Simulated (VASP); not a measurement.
# WSe2 in VASP: further runs

The runs below take WSe2 through single point, with PBEsol+D3(BJ).

Program: VASP 6.6.1. These are calculated values, not measurements. Logs are shortened: lines on timing, memory, paths and dates and some standing lists are left out, and cuts for length are marked.

## 1. The cell of the first run

The cell holds a slab with vacuum, 3 atoms: a = 3.322 Å, b = 3.463 Å, c = 16.658 Å, α = 90.00°, β = 90.00°, γ = 124.24°.

## 2. Single point, PBEsol+D3(BJ) (strain -0.1000 x Voigt [0, 0, 0, 0, 0, 1])

File INCAR:

```
SYSTEM = WSe2
  PREC = Accurate
  ENCUT = 520
  EDIFF = 1E-6
  ISMEAR = 0
  SIGMA = 0.05
  LREAL = .FALSE.
  LASPH = .TRUE.
  NELM = 80
  ALGO = Normal
  ISIF = 2
  LWAVE = .FALSE.
  LCHARG = .TRUE.
  GGA = PS
  IVDW = 12
  LELF = .TRUE.
  LVHAR = .TRUE.
  NBANDS = 20
```

File KPOINTS:

```
regular mesh
0
G
  12 12 2
  0 0 0
```

File POSCAR:

```
WSe2
1.0
    3.3179375931     -0.1658968796      0.0000000000
   -1.8026397088      2.9563666836      0.0000000000
    0.0000000000      0.0000000000     16.6581424200
W Se
1 2
Direct
    0.0000000000      0.0000000000      0.0000000000
    0.3333333333      0.6666666667      0.0997865200
    0.3333333333      0.6666666667      0.9002134800
```

Potentials or basis: VASP PAW PBE potentials, release 64 (W_sv, Se).

On the command line:

```sh
> cat potpaw_PBE.64/W_sv/POTCAR potpaw_PBE.64/Se/POTCAR > POTCAR
> mpirun -np 1 vasp_std > vasp.out
```

OUTCAR:

```text
SYSTEM = WSe2
   PREC = Accurate
   ENCUT = 520
   EDIFF = 1E-6
   ISMEAR = 0
   LREAL = .FALSE.
   LASPH = .TRUE.
   NELM = 80
   ISIF = 2
   GGA = PS
   IVDW = 12
 IVDW          = 12

 ion  position               nearest neighbor table
   1  0.000  0.000  0.000-   2 2.47   3 2.47   2 2.54   3 2.54   2 2.60   3 2.60
   2  0.333  0.667  0.100-   1 2.47   1 2.54   1 2.60
   3  0.333  0.667  0.900-   1 2.47   1 2.54   1 2.60

  LATTYP: Found a simple monoclinic cell.
 ALAT       =     3.1753502807
 B/A-ratio  =     5.2460802580
 C/A-ratio  =     1.0462097509
 COS(beta)  =    -0.4327263994

  Lattice vectors:

 A1 = (   1.5152978843,   2.7904698040,   0.0000000000)
 A2 = (   0.0000000000,   0.0000000000, -16.6581424200)
 A3 = (  -3.3179375931,   0.1658968796,   0.0000000000)

Analysis of symmetry for initial positions (statically):
=====================================================================
 Subroutine PRICEL returns:
 Original cell was already a primitive cell.

 Routine SETGRP: Setting up the symmetry group for a
 simple monoclinic supercell.

 Subroutine GETGRP returns: Found  2 space group operations
 (whereof  2 operations were pure point group operations)
 out of a pool of  4 trial point group operations.

The static configuration has the point symmetry C_1h.

Analysis of symmetry for dynamics (positions and initial velocities):
=====================================================================
 Subroutine PRICEL returns:
 Original cell was already a primitive cell.

 Routine SETGRP: Setting up the symmetry group for a
 simple monoclinic supercell.

 Subroutine GETGRP returns: Found  2 space group operations
 (whereof  2 operations were pure point group operations)
 out of a pool of  4 trial point group operations.

The dynamic configuration has the point symmetry C_1h.

 Subroutine INISYM returns: Found  2 space group operations
 (whereof  2 operations are pure point group operations),
 and found     1 'primitive' translations

----------------------------------------------------------------------------------------

                                     Primitive cell

  volume of cell :     158.4187

  direct lattice vectors                    reciprocal lattice vectors
     3.317937593 -0.165896880  0.000000000     0.310869659  0.189552262  0.000000000
    -1.802639709  2.956366684  0.000000000     0.017444489  0.348889782  0.000000000
     0.000000000  0.000000000 16.658142420     0.000000000  0.000000000  0.060030703

  length of vectors
     3.322082426  3.462602184 16.658142420     0.364101641  0.349325622  0.060030703

  position of ions in fractional coordinates (direct lattice)
     0.000000000  0.000000000  0.000000000
     0.333333333  0.666666667  0.099786520
     0.333333333  0.666666667  0.900213480

  ion indices of the primitive-cell ions
   primitive index   ion index
                 1           1
                 2           2
                 3           3

----------------------------------------------------------------------------------------

 KPOINTS: regular mesh

Automatic generation of k-mesh.
 Grid dimensions read from file:
 generate k-points for:   12   12    2

 Generating k-lattice:

  Cartesian coordinates                     Fractional coordinates (reciprocal lattice)
     0.025905805  0.015796022  0.000000000     0.083333333  0.000000000  0.000000000
     0.001453707  0.029074149  0.000000000     0.000000000  0.083333333  0.000000000
     0.000000000  0.000000000  0.030015351     0.000000000  0.000000000  0.500000000

  Length of vectors
     0.030341803  0.029110469  0.030015351

  Shift w.r.t. Gamma in fractional coordinates (k-lattice)
     0.000000000  0.000000000  0.000000000

 Subroutine IBZKPT returns following result:
 ===========================================

 Found    148 irreducible k-points:

 Following reciprocal coordinates:
            Coordinates               Weight
  0.000000  0.000000  0.000000      1.000000
  0.083333 -0.000000  0.000000      2.000000
  0.166667  0.000000  0.000000      2.000000
  0.250000  0.000000  0.000000      2.000000
  0.333333  0.000000  0.000000      2.000000
  0.416667  0.000000  0.000000      2.000000
[... 16 lines left out ...]
  0.250000  0.166667  0.000000      2.000000
  0.333333  0.166667  0.000000      2.000000
 [... further k-points ...]
   k-points           NKPTS =    148   k-points in BZ     NKDIM =    148   number of bands    NBANDS=     20
   number of dos      NEDOS =    301   number of ions     NIONS =      3
   total plane-waves  NPLWV =  98784
   dimension x,y,z NGX =    28 NGY =   28 NGZ =  126
   dimension x,y,z NGXF=    56 NGYF=   56 NGZF=  252
   ions per type =               1   2
   NGX,Y,Z   is equivalent  to a cutoff of  14.01, 13.44, 12.57 a.u.
   NGXF,Y,Z  is equivalent  to a cutoff of  28.02, 26.89, 25.15 a.u.
 SYSTEM =  WSe2
   PREC   = accura    normal or accurate (medium, high low for compatibility)
   ISTART =      0    job   : 0-new  1-cont  2-samecut
   ICHARG =      2    charge: 1-file 2-atom 10-const
   ISPIN  =      1    spin polarized calculation?
   LNONCOLLINEAR =      F non collinear calculations
   LSORBIT =      F    spin-orbit coupling
   LASPH  =      T    aspherical Exc in radial PAW
   ENCUT  =  520.0 eV  38.22 Ry    6.18 a.u.   6.18  6.44 30.97*2*pi/ulx,y,z
   NELM   =     80;   NELMIN=  2; NELMDL= -5     # of ELM steps
   EDIFF  = 0.1E-05   stopping-criterion for ELM
   LREAL  =      F    real-space projection
   EDIFFG = 0.1E-04   stopping-criterion for IOM
   NSW    =      0    number of steps for IOM
   IBRION =     -1    ionic relax: 0-MD 1-quasi-New 2-CG
   NFREE  =      0    steps in history (QN), initial steepest desc. (CG)
   ISIF   =      2    stress and relaxation
   ISYM   =      2    0-nonsym 1-usesym 2-fastsym
   POTIM  = 0.5000    time-step for ionic-motion
   TEBEG  =    0.0;   TEEND  =   0.0 temperature during run
   PSTRESS=    0.0 pullay stress
   NELECT =      26.0000    total number of electrons
   NUPDOWN=      -1.0000    fix difference up-down
   EMIN   =  10.00;   EMAX   =-10.00  energy-range for DOS
   EFERMI =   0.00;   METHOD = LEGACY
   ISMEAR =     0;   SIGMA  =   0.05  broadening in eV -4-tet -1-fermi 0-gaus
   EFERMI_NEDOS =   21; number of points for ismear=-14 and -15
   IALGO  =     38    algorithm
   IMIX   =      4    mixing-type and parameters
     AMIX     =   0.40;   BMIX     =  1.00
     AMIX_MAG =   1.60;   BMIX_MAG =  1.00
  volume/ion in A,a.u.               =      52.81       356.35
  Fermi-wavevector in a.u.,A,eV,Ry     =   0.896321  1.693802 10.930813  0.803392
  Thomas-Fermi vector in A             =   2.018765
   LORBIT       =      0    0 simple, 1 ext, 2 COOP (PROOUT), +10 PAW based schemes
   GGA     = PS    functional components
   LHFCALC =     F    Hartree Fock is set to
   AEXX    =    0.0000 exact exchange contribution
   IVDW    =    12    specifies the selected vdW correction
   LEPSILON=     F    determine dielectric tensor
   LRPA    =     F    only Hartree local field effects (RPA)
 non-spin polarized calculation
 Gauss-broadening in eV      SIGMA  =   0.05
  energy-cutoff  :      520.00
  volume of cell :      158.42
 maximum number of plane-waves:      4307
 NGX is ok and might be reduce to    28

 number of electron      26.0000000 magnetization

 Free energy of the ion-electron system (eV)
  ---------------------------------------------------
  ext. energy  EPLUGINS =         0.00000000
  ---------------------------------------------------
  free energy    TOTEN  =       -23.06646374 eV

  energy without entropy =      -23.06646374  energy(sigma->0) =      -23.06646374

 E-fermi :  -0.5191     XC(G=0):  -4.7868

 val. band max:       -0.9242527929   @ k =   0.3333   0.3333   0.5000
 cond. band min:       0.5627273561   @ k =   0.3333   0.3333   0.5000
 fundamental gap:      1.4869801489
 Fermi energy:        -0.5190963563

 k-point     1 :       0.0000    0.0000    0.0000
  band No.  band energies     occupation
      1     -74.9157      2.00000
      2     -39.1663      2.00000
      3     -39.1117      2.00000
      4     -38.9549      2.00000
      5     -15.7194      2.00000
      6     -14.4346      2.00000
[... 12 lines left out ...]
     19       4.1090      0.00000
     20       4.2152      0.00000

 k-point     2 :       0.0833   -0.0000    0.0000
  band No.  band energies     occupation
      1     -74.9148      2.00000
      2     -39.1628      2.00000
      3     -39.1167      2.00000
      4     -38.9729      2.00000
      5     -15.6048      2.00000
      6     -14.3745      2.00000
[... 12 lines left out ...]
     19       4.2622      0.00000
     20       4.5643      0.00000

 k-point     3 :       0.1667    0.0000    0.0000
  band No.  band energies     occupation
      1     -74.9124      2.00000
      2     -39.1533      2.00000
      3     -39.1307      2.00000
      4     -39.0213      2.00000
      5     -15.2765      2.00000
      6     -14.2015      2.00000
[... 12 lines left out ...]
     19       4.6753      0.00000
     20       5.2667      0.00000

 k-point     4 :       0.2500    0.0000    0.0000
  band No.  band energies     occupation
      1     -74.9091      2.00000
      2     -39.1523      2.00000
      3     -39.1402      2.00000
      4     -39.0841      2.00000
      5     -14.7824      2.00000
      6     -13.9409      2.00000
[... 12 lines left out ...]
     19       5.2956      0.00000
     20       5.7035      0.00000

 k-point     5 :       0.3333    0.0000    0.0000
  band No.  band energies     occupation
      1     -74.9059      2.00000
      2     -39.1846      2.00000
      3     -39.1353      2.00000
      4     -39.1270      2.00000
      5     -14.2135      2.00000
      6     -13.6436      2.00000
[... 12 lines left out ...]
     19       5.9100      0.00000
     20       5.9276      0.00000

 k-point     6 :       0.4167    0.0000    0.0000
  band No.  band energies     occupation
      1     -74.9035      2.00000
      2     -39.2214      2.00000
      3     -39.1590      2.00000
      4     -39.1174      2.00000
      5     -13.7238      2.00000
      6     -13.3941      2.00000
[... 12 lines left out ...]
     19       5.8770      0.00000
     20       5.9892      0.00000

 k-point     7 :       0.5000    0.0000    0.0000
  band No.  band energies     occupation
      1     -74.9026      2.00000
      2     -39.2368      2.00000
      3     -39.1657      2.00000
      4     -39.1139      2.00000
      5     -13.5216      2.00000
      6     -13.2941      2.00000
[... 12 lines left out ...]
     19       5.7844      0.00000
     20       6.1471      0.00000
[... 277 lines left out ...]
 k-point    20 :       0.0000    0.1667    0.0000
  band No.  band energies     occupation
      1     -74.9129      2.00000
      2     -39.1550      2.00000
      3     -39.1318      2.00000
      4     -39.0086      2.00000
      5     -15.3172      2.00000
      6     -14.2318      2.00000
[... 12 lines left out ...]
     19       4.6388      0.00000
     20       5.2487      0.00000

 k-point    21 :       0.0833    0.1667    0.0000
  band No.  band energies     occupation
      1     -74.9105      2.00000
      2     -39.1457      2.00000
      3     -39.1400      2.00000
      4     -39.0609      2.00000
      5     -14.9902      2.00000
      6     -14.0547      2.00000
[... 12 lines left out ...]
     19       5.0575      0.00000
     20       5.7083      0.00000

 k-point    22 :       0.1667    0.1667    0.0000
  band No.  band energies     occupation
      1     -74.9075      2.00000
      2     -39.1616      2.00000
      3     -39.1339      2.00000
      4     -39.1145      2.00000
      5     -14.5193      2.00000
      6     -13.8062      2.00000
[... 12 lines left out ...]
     19       5.6695      0.00000
     20       6.2343      0.00000

 k-point    23 :       0.2500    0.1667    0.0000
  band No.  band energies     occupation
      1     -74.9048      2.00000
      2     -39.1897      2.00000
      3     -39.1560      2.00000
      4     -39.1229      2.00000
      5     -14.0015      2.00000
      6     -13.5389      2.00000
[... 12 lines left out ...]
     19       6.0331      0.00000
     20       6.3534      0.00000

 k-point    24 :       0.3333    0.1667    0.0000
  band No.  band energies     occupation
      1     -74.9031      2.00000
      2     -39.2107      2.00000
      3     -39.1809      2.00000
      4     -39.1157      2.00000
      5     -13.5904      2.00000
      6     -13.3342      2.00000
[... 12 lines left out ...]
     19       6.6028      0.00000
     20       6.9736      0.00000

 [... further k-points ...]

------------------------ aborting loop because EDIFF is reached ----------------------------------------

 Edisp (eV)   -0.84275

 E8    (eV) :    -0.5858

  FORCE on cell =-STRESS in cart. coord.  units (eV):
  Direction    XX          YY          ZZ          XY          YZ          ZX
  --------------------------------------------------------------------------------------
  -------------------------------------------------------------------------------------
  Total      -1.71309    -1.36019    -0.38644     3.07189     0.00000     0.00000
  in kB     -17.32547   -13.75640    -3.90824    31.06777     0.00000     0.00000
  external pressure =      -11.66 kB  Pullay stress =        0.00 kB

 VOLUME and BASIS-vectors are now :
 -----------------------------------------------------------------------------
  energy-cutoff  :      520.00
  volume of cell :      158.42
      direct lattice vectors                 reciprocal lattice vectors
     3.317937593 -0.165896880  0.000000000     0.310869659  0.189552262  0.000000000
    -1.802639709  2.956366684  0.000000000     0.017444489  0.348889782  0.000000000
     0.000000000  0.000000000 16.658142420     0.000000000  0.000000000  0.060030703

 POSITION                                       TOTAL-FORCE (eV/Angst)
 -----------------------------------------------------------------------------------
      0.00000      0.00000      0.00000         0.719208      0.130961      0.000000
     -0.09578      1.91561      1.66226        -0.359604     -0.065480     -0.106371
     -0.09578      1.91561     14.99588        -0.359604     -0.065480      0.106371
 -----------------------------------------------------------------------------------
    total drift:                                0.000170     -0.000191      0.000000

  FREE ENERGIE OF THE ION-ELECTRON SYSTEM (eV)
  ---------------------------------------------------
  free  energy   TOTEN  =       -23.9092140123 eV

  energy  without entropy=      -23.9092140123  energy(sigma->0) =      -23.90921401
```

Wall time 23 min (1 thread of Intel Xeon 8259CL, shared host); peak memory 0.64 GiB.

What came out:

```yaml
Free_energy: -23.9092 eV
Largest_force: 0.731 eV/Å
Band_gap_on_the_k_mesh: 1.49 eV
Dispersion_energy_per_atom: -0.281 eV
```

Forces on the atoms (eV/Å):
```
W    0.719  0.131  0.000
Se  -0.360 -0.065 -0.106
Se  -0.360 -0.065  0.106
```

Caveat: the cell differs from its parent crystal (strain -0.1000 x Voigt [0, 0, 0, 0, 0, 1]); there is no dipole correction, which matters where the two faces differ; the PAW data sets were made with another functional, which shifts forces and pressure a little; spin-orbit coupling is left out, which moves the levels of the heavy elements.

## 3. Single point, PBEsol+D3(BJ) (strain +0.0750 x Voigt [0, 0, 0, 0, 0, 1])

File INCAR:

```
SYSTEM = WSe2
PREC = Accurate
ENCUT = 520
EDIFF = 1E-6
ISMEAR = 0
SIGMA = 0.05
LREAL = .False.
LASPH = .True.
NELM = 80
ALGO = Normal
ISIF = 2
LWAVE = .False.
LCHARG = .True.
GGA = PS
IVDW = 12
LELF = .True.
LVHAR = .True.
NBANDS = 20
```

File KPOINTS:

```
Automatic mesh
0
Gamma
  12 12 2
  0 0 0
```

File POSCAR:

```
WSe2
1.0
    3.3179375931      0.1244226598      0.0000000000
   -1.5512156124      2.8112069139      0.0000000000
    0.0000000000      0.0000000000     16.6581424200
W Se
1 2
Direct
    0.0000000000      0.0000000000      0.0000000000
    0.3333333333      0.6666666667      0.0997865200
    0.3333333333      0.6666666667      0.9002134800
```

Potentials or basis: VASP PAW PBE potentials, release 64 (W_sv, Se).

On the command line:

```sh
> cat potpaw_PBE.64/W_sv/POTCAR potpaw_PBE.64/Se/POTCAR > POTCAR
> mpirun -np 1 vasp_std > vasp.out
```

OUTCAR:

```text
SYSTEM = WSe2
   PREC = Accurate
   ENCUT = 520
   EDIFF = 1E-6
   ISMEAR = 0
   LREAL = .False.
   LASPH = .True.
   NELM = 80
   ISIF = 2
   GGA = PS
   IVDW = 12
 IVDW          = 12

 ion  position               nearest neighbor table
   1  0.000  0.000  0.000-   2 2.49   3 2.49   2 2.54   3 2.54   2 2.58   3 2.58
   2  0.333  0.667  0.100-   1 2.49   1 2.54   1 2.58
   3  0.333  0.667  0.900-   1 2.49   1 2.54   1 2.58

  Warning from LATTYP: Monoclinic adjustment (A1->A3, A2->A1, A3->A2)!
  LATTYP: Found a simple monoclinic cell.
 ALAT       =     3.2107871603
 B/A-ratio  =     5.1881802151
[... 751 lines left out ...]
 E8    (eV) :    -0.5852

  FORCE on cell =-STRESS in cart. coord.  units (eV):
  Direction    XX          YY          ZZ          XY          YZ          ZX
  --------------------------------------------------------------------------------------
  -------------------------------------------------------------------------------------
  Total      -1.89558    -1.70179    -0.42543    -2.31618     0.00000     0.00000
  in kB     -19.15008   -17.19228    -4.29791   -23.39918     0.00000     0.00000
  external pressure =      -13.55 kB  Pullay stress =        0.00 kB

 VOLUME and BASIS-vectors are now :
 -----------------------------------------------------------------------------
  energy-cutoff  :      520.00
  volume of cell :      158.59
      direct lattice vectors                 reciprocal lattice vectors
     3.317937593  0.124422660  0.000000000     0.295281957  0.162935706  0.000000000
    -1.551215612  2.811206914  0.000000000    -0.013069037  0.348507647  0.000000000
     0.000000000  0.000000000 16.658142420     0.000000000  0.000000000  0.060030703

 POSITION                                       TOTAL-FORCE (eV/Angst)
 -----------------------------------------------------------------------------------
      0.00000      0.00000      0.00000        -0.534654      0.074067      0.000000
      0.07184      1.91561      1.66226         0.267327     -0.037034     -0.118183
      0.07184      1.91561     14.99588         0.267327     -0.037034      0.118183
 -----------------------------------------------------------------------------------
    total drift:                                0.000047     -0.000168      0.000000

  FREE ENERGIE OF THE ION-ELECTRON SYSTEM (eV)
  ---------------------------------------------------
  free  energy   TOTEN  =       -23.9748964691 eV

  energy  without entropy=      -23.9748964691  energy(sigma->0) =      -23.97489647
```

OSZICAR:

```text
N       E                     dE             d eps       ncg     rms          rms(c)
DAV:   1     0.167193980709E+03    0.16719E+03   -0.11976E+04  7056   0.110E+03
DAV:   2    -0.111169587023E+02   -0.17831E+03   -0.17260E+03  7772   0.256E+02
DAV:   3    -0.239479892803E+02   -0.12831E+02   -0.12738E+02  8004   0.634E+01
[... 12 lines left out ...]
DAV:  16    -0.231330228998E+02   -0.70628E-04   -0.10886E-05  7624   0.109E-02    0.738E-03
DAV:  17    -0.231330748692E+02   -0.51969E-04   -0.30615E-06  5960   0.524E-03    0.149E-03
DAV:  18    -0.231330929819E+02   -0.18113E-04   -0.74906E-07  6220   0.251E-03    0.131E-03
DAV:  19    -0.231330981170E+02   -0.51351E-05   -0.20358E-07  5340   0.136E-03    0.557E-04
DAV:  20    -0.231330990712E+02   -0.95414E-06   -0.24709E-08  4760   0.514E-04
   1 F= -.23974896E+02 E0= -.23974896E+02  d E =-.711599E-34
```

Run time: 18 min. Hardware: 1 thread of Intel Xeon 8259CL, shared host; peak memory 0.62 GiB.

Results:

| Property | Result |
| --- | --- |
| Free energy | -23.9749 eV |
| Largest force | 0.540 eV/Å |
| Band gap on the k mesh | 1.50 eV |
| Dispersion energy per atom | -0.281 eV |

Forces on the atoms (eV/Å):
```
W   -0.535  0.074  0.000
Se   0.267 -0.037 -0.118
Se   0.267 -0.037  0.118
```

Caveat: the cell differs from its parent crystal (strain +0.0750 x Voigt [0, 0, 0, 0, 0, 1]); there is no dipole correction, which matters where the two faces differ; the PAW data sets were made with another functional, which shifts forces and pressure a little; spin-orbit coupling is left out, which moves the levels of the heavy elements.
